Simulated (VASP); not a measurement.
# TlMoS2 (R-3m) in VASP: single point with PBE+U

Aim: the single point of TlMoS2 with PBE+U.

Program: VASP 6.6.1. These are calculated values, not measurements. Logs are shortened: lines on timing, memory, paths and dates and some standing lists are left out, and cuts for length are marked.

## Step 1: The cell of the first run

It takes space group R-3m (No. 166, trigonal). The conventional cell has a = 3.874 Å, b = 3.874 Å, c = 21.097 Å, α = 90.00°, β = 90.00°, γ = 120.00°. Tl (site symmetry -3m) has 6 S at 3.08 Å and 6 Tl at 3.87 Å within 4.0 Å. Within 3.5 Å of Mo (site symmetry -3m) lie 6 S at 2.64 Å. Within 3.6 Å of S (site symmetry 3m) lie 3 Mo at 2.64 Å and 3 Tl at 3.08 Å and 3 S at 3.59 Å.

## Step 2: Single point, PBE+U, collinear spin

Input file INCAR:

```
SYSTEM = TlMoS2
PREC = Accurate ; ENCUT = 520
EDIFF = 1E-6 ; ISMEAR = 0
SIGMA = 0.05 ; LREAL = .False.
LASPH = .True. ; NELM = 150
ALGO = Normal ; ISIF = 2
LWAVE = .False. ; LCHARG = .False.
ISPIN = 2 ; MAGMOM = 0 3 0 0
LORBIT = 11 ; LMAXMIX = 4
LDAU = .True. ; LDAUTYPE = 2
LDAUL = -1 2 -1 ; LDAUU = 0 8 0
LDAUJ = 0 0 0 ; LDAUPRINT = 1
GGA = PE ; NBANDS = 32
```

Input file KPOINTS:

```
regular mesh
0
Gamma
  6 6 6
  0 0 0
```

Input file POSCAR:

```
TlMoS2
1.0
    1.9371054200      1.1183883400      7.0324318700
   -1.9371054200      1.1183883400      7.0324318700
    0.0000000000     -2.2367766700      7.0324318700
Tl Mo S
1 1 2
Direct
    0.5000000000      0.5000000000      0.5000000000
    0.0000000000      0.0000000000      0.0000000000
    0.2667000000      0.2667000000      0.2667000000
    0.7333000000      0.7333000000      0.7333000000
```

Potentials or basis: VASP PAW PBE potentials, release 64 (Tl_d, Mo_sv, S).

Launch:

```
$ cat potpaw_PBE.64/Tl_d/POTCAR potpaw_PBE.64/Mo_sv/POTCAR potpaw_PBE.64/S/POTCAR > POTCAR
$ mpirun -np 1 vasp_std > vasp.out
```

OUTCAR:

```text
SYSTEM = TlMoS2
   PREC = Accurate
   ENCUT = 520
   EDIFF = 1E-6
   ISMEAR = 0
   LREAL = .False.
   LASPH = .True.
   NELM = 150
   ISIF = 2
   ISPIN = 2
   LORBIT = 11
   GGA = PE

 ion  position               nearest neighbor table
   1  0.500  0.500  0.500-   3 3.08   4 3.08   3 3.08   3 3.08   4 3.08   4 3.08
   2  0.000  0.000  0.000-   4 2.64   4 2.64   3 2.64   3 2.64   4 2.64   3 2.64
   3  0.267  0.267  0.267-   2 2.64   2 2.64   2 2.64   1 3.08   1 3.08   1 3.08
   4  0.733  0.733  0.733-   2 2.64   2 2.64   2 2.64   1 3.08   1 3.08   1 3.08

  LATTYP: Found a trigonal (rhomboedric) cell.
 ALAT       =     7.3795845339
 COS(alpha) =     0.8621925537

  Lattice vectors:

 A1 = (   1.9371054200,   1.1183883400,   7.0324318700)
 A2 = (  -1.9371054200,   1.1183883400,   7.0324318700)
 A3 = (   0.0000000000,  -2.2367766700,   7.0324318700)

Analysis of symmetry for initial positions (statically):
=====================================================================
 Subroutine PRICEL returns:
 Original cell was already a primitive cell.

 Routine SETGRP: Setting up the symmetry group for a
 trigonal (rhombohedral) supercell.

 Subroutine GETGRP returns: Found 12 space group operations
 (whereof 12 operations were pure point group operations)
 out of a pool of 12 trial point group operations.

The static configuration has the point symmetry D_3d.

Analysis of symmetry for dynamics (positions and initial velocities):
=====================================================================
 Subroutine PRICEL returns:
 Original cell was already a primitive cell.

 Routine SETGRP: Setting up the symmetry group for a
 trigonal (rhombohedral) supercell.

 Subroutine GETGRP returns: Found 12 space group operations
 (whereof 12 operations were pure point group operations)
 out of a pool of 12 trial point group operations.

The dynamic configuration has the point symmetry D_3d.

Analysis of structural, dynamic, and magnetic symmetry:
=====================================================================
 Subroutine PRICEL returns:
 Original cell was already a primitive cell.

 Routine SETGRP: Setting up the symmetry group for a
 trigonal (rhombohedral) supercell.

 Subroutine GETGRP returns: Found 12 space group operations
 (whereof 12 operations were pure point group operations)
 out of a pool of 12 trial point group operations.

The overall configuration has the point symmetry D_3d.

 Subroutine INISYM returns: Found 12 space group operations
 (whereof 12 operations are pure point group operations),
 and found     1 'primitive' translations

----------------------------------------------------------------------------------------

                                     Primitive cell

  volume of cell :      91.4119

  direct lattice vectors                    reciprocal lattice vectors
     1.937105420  1.118388340  7.032431870     0.258117083  0.149023967  0.047399440
    -1.937105420  1.118388340  7.032431870    -0.258117083  0.149023967  0.047399440
     0.000000000 -2.236776670  7.032431870     0.000000000 -0.298047934  0.047399440

  length of vectors
     7.379584534  7.379584534  7.379584533     0.301793436  0.301793436  0.301793436

  position of ions in fractional coordinates (direct lattice)
     0.500000000  0.500000000  0.500000000
     0.000000000  0.000000000  0.000000000
     0.266700000  0.266700000  0.266700000
     0.733300000  0.733300000  0.733300000

  ion indices of the primitive-cell ions
   primitive index   ion index
                 1           1
                 2           2
                 3           3
                 4           4
[... 79 lines left out ...]
   ISYM   =      2    0-nonsym 1-usesym 2-fastsym
   POTIM  = 0.5000    time-step for ionic-motion
   TEBEG  =    0.0;   TEEND  =   0.0 temperature during run
   PSTRESS=    0.0 pullay stress
   NELECT =      39.0000    total number of electrons
   NUPDOWN=      -1.0000    fix difference up-down
   EMIN   =  10.00;   EMAX   =-10.00  energy-range for DOS
   EFERMI =   0.00;   METHOD = LEGACY
   ISMEAR =     0;   SIGMA  =   0.05  broadening in eV -4-tet -1-fermi 0-gaus
   EFERMI_NEDOS =   21; number of points for ismear=-14 and -15
   IALGO  =     38    algorithm
   IMIX   =      4    mixing-type and parameters
     AMIX     =   0.40;   BMIX     =  1.00
     AMIX_MAG =   1.60;   BMIX_MAG =  1.00
  volume/ion in A,a.u.               =      22.85       154.22
  Fermi-wavevector in a.u.,A,eV,Ry     =   1.232430  2.328954 20.665656  1.518883
  Thomas-Fermi vector in A             =   2.367200
   LORBIT       =     11    0 simple, 1 ext, 2 COOP (PROOUT), +10 PAW based schemes
 LDA+U is selected, type is set to LDAUTYPE =  2
   angular momentum for each species LDAUL =    -1    2   -1
   U (eV)           for each species LDAUU =   0.0  8.0  0.0
   J (eV)           for each species LDAUJ =   0.0  0.0  0.0
   GGA     = PE    functional components
   LHFCALC =     F    Hartree Fock is set to
   AEXX    =    0.0000 exact exchange contribution
   IVDW    =     0    specifies the selected vdW correction
   LEPSILON=     F    determine dielectric tensor
   LRPA    =     F    only Hartree local field effects (RPA)
 spin polarized calculation
 Gauss-broadening in eV      SIGMA  =   0.05
  energy-cutoff  :      520.00
  volume of cell :       91.41
 maximum number of plane-waves:      2479
   NGX = 27   NGY = 27   NGZ = 27

atom =   2  type =  2  l = 2

 onsite density matrix

spin component  1

  0.6826  0.0000  0.0000 -0.3009 -0.0000
  0.0000  0.4999  0.0000 -0.0000 -0.3009
  0.0000  0.0000  0.9065  0.0000  0.0000
 -0.3009 -0.0000  0.0000  0.4999  0.0000
 -0.0000 -0.3009  0.0000  0.0000  0.6826

spin component  2

  0.0731 -0.0000 -0.0000  0.0592  0.0000
 -0.0000  0.0997  0.0000 -0.0000  0.0592
 -0.0000  0.0000  0.0248 -0.0000  0.0000
  0.0592 -0.0000 -0.0000  0.0997  0.0000
  0.0000  0.0592  0.0000  0.0000  0.0731

 occupancies and eigenvectors

  o =  0.0248  v =  0.0000  0.0000  0.0000  0.0000  0.0000  0.0000  0.0000  1.0000  0.0000 -0.0000      0.0000  0.0000  0.0000  0.0000  0.0000  0.0000  0.0000  0.0000  0.0000  0.0000
  o =  0.0257  v =  0.0000  0.0000  0.0000  0.0000  0.0000 -0.7805  0.0000 -0.0000  0.6251  0.0000      0.0000  0.0000  0.0000  0.0000  0.0000  0.0000  0.0000  0.0000  0.0000  0.0000
  o =  0.0257  v =  0.0000  0.0000  0.0000  0.0000  0.0000  0.0000 -0.6251  0.0000 -0.0000  0.7805      0.0000  0.0000  0.0000  0.0000  0.0000  0.0000  0.0000  0.0000  0.0000  0.0000
  o =  0.1471  v =  0.0000  0.0000  0.0000  0.0000  0.0000  0.6251  0.0000 -0.0000  0.7805  0.0000      0.0000  0.0000  0.0000  0.0000  0.0000  0.0000  0.0000  0.0000  0.0000  0.0000
  o =  0.1471  v =  0.0000  0.0000  0.0000  0.0000  0.0000  0.0000 -0.7805 -0.0000  0.0000 -0.6251      0.0000  0.0000  0.0000  0.0000  0.0000  0.0000  0.0000  0.0000  0.0000  0.0000
  o =  0.2768  v = -0.5956  0.0000  0.0000 -0.8033 -0.0000  0.0000  0.0000  0.0000  0.0000  0.0000      0.0000  0.0000  0.0000  0.0000  0.0000  0.0000  0.0000  0.0000  0.0000  0.0000
  o =  0.2768  v =  0.0000 -0.8033  0.0000 -0.0000 -0.5956  0.0000  0.0000  0.0000  0.0000  0.0000      0.0000  0.0000  0.0000  0.0000  0.0000  0.0000  0.0000  0.0000  0.0000  0.0000
  o =  0.9057  v = -0.8033  0.0000 -0.0000  0.5956  0.0000  0.0000  0.0000  0.0000  0.0000  0.0000      0.0000  0.0000  0.0000  0.0000  0.0000  0.0000  0.0000  0.0000  0.0000  0.0000
  o =  0.9057  v =  0.0000 -0.5956 -0.0000 -0.0000  0.8033  0.0000  0.0000  0.0000  0.0000  0.0000      0.0000  0.0000  0.0000  0.0000  0.0000  0.0000  0.0000  0.0000  0.0000  0.0000
  o =  0.9065  v =  0.0000  0.0000 -1.0000 -0.0000 -0.0000  0.0000  0.0000  0.0000  0.0000  0.0000      0.0000  0.0000  0.0000  0.0000  0.0000  0.0000  0.0000  0.0000  0.0000  0.0000

 number of electron      39.0000005 magnetization       3.0000001

 Free energy of the ion-electron system (eV)
  ---------------------------------------------------
  ext. energy  EPLUGINS =         0.00000000
  ---------------------------------------------------
  free energy    TOTEN  =       -17.49315857 eV

  energy without entropy =      -17.49315857  energy(sigma->0) =      -17.49315857

 E-fermi :   6.8516     XC(G=0): -10.0785

 val. band max:        6.5015267923   @ k =   0.5000   0.5000   0.5000
 cond. band min:       7.4990961934   @ k =   0.5000   0.0000   0.0000
 fundamental gap:      0.9975694012
 Fermi energy:         6.8516409239

 spin component 1

 k-point     1 :       0.0000    0.0000    0.0000
  band No.  band energies     occupation
      1     -56.6191      1.00000
      2     -30.7464      1.00000
      3     -30.7147      1.00000
      4     -30.7147      1.00000
      5      -7.2923      1.00000
      6      -6.1506      1.00000
[... 1625 lines left out ...]
     30      15.4111      0.00000
     31      16.4380      0.00000

 [... further k-points ...]

 [bands above 31 left out]

------------------------ aborting loop because EDIFF is reached ----------------------------------------

  FORCE on cell =-STRESS in cart. coord.  units (eV):
  Direction    XX          YY          ZZ          XY          YZ          ZX
  --------------------------------------------------------------------------------------
  -------------------------------------------------------------------------------------
  Total        1.0586250      1.0586250      2.1066263      0.0000000      0.0000000      0.0000000
  in kB       18.5545335     18.5545335     36.9228666      0.0000000      0.0000000      0.0000000
  external PRESSURE =      24.6773112 kB  Pullay stress =       0.0000000 kB

 VOLUME and BASIS-vectors are now :
 -----------------------------------------------------------------------------
  energy-cutoff  :      520.00
  volume of cell :       91.41
      direct lattice vectors                 reciprocal lattice vectors
     1.937105420  1.118388340  7.032431870     0.258117083  0.149023967  0.047399440
    -1.937105420  1.118388340  7.032431870    -0.258117083  0.149023967  0.047399440
     0.000000000 -2.236776670  7.032431870     0.000000000 -0.298047934  0.047399440

 POSITION                                       TOTAL-FORCE (eV/Angst)
 -----------------------------------------------------------------------------------
      0.00000      0.00000     10.54865        -0.000000      0.000000     -0.000000
      0.00000      0.00000      0.00000         0.000000      0.000000     -0.000000
      0.00000      0.00000      5.62665        -0.000000      0.000000      0.556361
      0.00000      0.00000     15.47065        -0.000000     -0.000000     -0.556361
 -----------------------------------------------------------------------------------
    total drift:                               -0.000000     -0.000000      0.000000

  FREE ENERGIE OF THE ION-ELECTRON SYSTEM (eV)
  ---------------------------------------------------
  free  energy   TOTEN  =       -17.4931585677 eV

  energy  without entropy=      -17.4931585677  energy(sigma->0) =      -17.49315857

 total charge

# of ion       s       p       d       tot
------------------------------------------
    1        1.301   0.205   9.672  11.178
    2        2.240   6.112   3.607  11.958
    3        1.331   2.416   0.000   3.747
    4        1.331   2.416   0.000   3.747
--------------------------------------------------
tot          6.202  11.148  13.279  30.629

 magnetization (x)

# of ion       s       p       d       tot
------------------------------------------
    1       -0.010  -0.003  -0.002  -0.015
    2        0.049   0.031   2.880   2.959
    3       -0.003  -0.058   0.000  -0.061
    4       -0.003  -0.058   0.000  -0.061
--------------------------------------------------
tot          0.033  -0.088   2.878   2.822
```

Wall time 13 min (1 thread of Oxide Virtual Turin-like, shared host); peak memory 0.58 GiB.

Results:

| Property | Result |
| --- | --- |
| Free energy | -17.4932 eV |
| Pressure | 2.5 GPa |
| Largest force | 0.556 eV/Å |
| Band gap on the k mesh | 1.00 eV (least direct gap 1.81 eV) |
| Net moment | 3.00 μB per cell |
| Site moments | Tl -0.01; Mo +2.96; S -0.06 μB |
| Valence electrons inside the program's atomic spheres | Tl 11.18; Mo 11.96; S 3.75 |

Forces on the atoms (eV/Å):
```
Tl   0.000  0.000  0.000
Mo   0.000  0.000  0.000
S    0.000  0.000  0.556
S    0.000  0.000 -0.556
```

Eigenvalues of the final occupation matrices:
```
    site  spin  trace               eigenvalues
site 2 d     1   3.27  0.28 0.28 0.91 0.91 0.91
site 2 d     2   0.37  0.02 0.03 0.03 0.15 0.15
```

Caveat: spin-orbit coupling is left out, which moves the levels of the heavy elements. A k mesh can miss the band edges.
